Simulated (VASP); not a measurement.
Set up this calculation in VASP 6.6.1, as the native input.

```
Task                   : single point
Functional             : PBE
Potentials or basis    : VASP PAW PBE potentials, release 64 (Sn_d, O)
Cutoff                 : 520 eV
k mesh                 : 10 × 10 × 8
Occupations            : gaussian, width 0.1 eV
Spin                   : no spin polarisation
Dipole correction      : no
Further INCAR settings : ALGO = Normal; EDIFF = 1e-07; NBANDS = 28
```

The structure of SnO lies in POSCAR:

```
SnO
1.0
    3.7351988600     -0.0380200000      0.0000000000
   -0.0380200000      3.7351988600      0.0000000000
    0.0000000000      0.0000000000      4.6908232800
Sn O
2 2
Direct
    0.0000000000      0.5000000000      0.1495006113
    0.5000000000      0.0000000000      0.7819087207
    0.0000000000      0.0000000000      0.0342953340
    0.5000000000      0.5000000000      0.0342953340
```

This cell differs from its parent crystal: strained and its atoms moved.

These files were run (other wordings do the same):

INCAR

```
SYSTEM = SnO
ALGO     = Normal         ! electronic algorithm
EDIFF    = 1E-7           ! SCF threshold, eV
ENCUT    = 520            ! plane-wave cutoff, eV
GGA      = PE             ! functional
ISIF     = 2              ! what is computed and relaxed
ISMEAR   = 0              ! smearing method
LASPH    = .True.         ! aspherical terms in the spheres
LCHARG   = .False.        ! write CHGCAR
LREAL    = .False.        ! projectors in reciprocal space
LWAVE    = .False.        ! write WAVECAR
NBANDS   = 28             ! bands
NELM     = 100            ! most SCF steps
PREC     = Accurate       ! precision mode
SIGMA    = 0.1            ! smearing width, eV
```

KPOINTS

```
k-points
0
Gamma
  10 10 8
  0 0 0
```

Potentials or basis: VASP PAW PBE potentials, release 64 (Sn_d, O).

Command:

```sh
$ cat potpaw_PBE.64/Sn_d/POTCAR potpaw_PBE.64/O/POTCAR > POTCAR
$ mpirun -np 1 vasp_std > vasp.out
```

Results of the run:

```yaml
Pressure: 37.9 GPa
Largest_force: 8.848 eV/Å
Band_gap_on_the_k_mesh: 0.12 eV (least direct gap 0.83 eV)
```

Caveat: the cell differs from its parent crystal (strained and its atoms moved); the stress differs along the axes, from 19 to 47 GPa; semilocal functionals underestimate gaps, and a narrow one can read as zero; spin-orbit coupling is left out, which moves the levels of the heavy elements; forces of over 1 eV/Å act on the atoms, so gaps and moduli don't describe the material at rest.

Run time: 100 s on 1 thread of AMD EPYC 9R45 96-Core Processor (Zen 5) (shared host), peak memory 0.31 GiB.
